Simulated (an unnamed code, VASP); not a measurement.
**Two plane-wave programs on ZnBrF**

```
Zn Br F
1.0
     1.73379    1.00100    5.32538
    -1.73379    1.00100    5.32538
     0.00000   -2.00201    5.32538
Zn Br F
1 1 1
Direct
  0.98574 0.98574 0.98574
  0.74858 0.74858 0.74858
  0.26568 0.26568 0.26568
```

Alike in both runs: functional PBEsol; k mesh 9 × 9 × 9; occupations gaussian, width 0.02 eV; no spin polarisation.

The unnamed code relaxed the structure, and its values are those at the end. VASP's run is a single point on that final structure, the one shown.

```csv
,VASP,unnamed code
version,VASP 6.6.1,unnamed code
potentials or method,"VASP PAW PBE potentials, release 64 (Zn, Br, F), cutoff 520 eV","scalar-relativistic, plane waves, PAW"
valence electrons in the cell,26,26
```

|  | VASP | unnamed code | unnamed code less VASP |
| --- | --- | --- | --- |
| gap on the k mesh at the Fermi level (eV) | 1.63 | 1.66 | +0.028 |
| least direct gap on the mesh (eV) | 1.63 | 1.66 | +0.028 |
| pressure (GPa) | 0.2 | 0.0 | -0.17 |
| rms of the force components (eV/Å) | 0.014 | 0.000 | -0.0136 |

VASP's potentials were made for PBE, not for PBEsol.
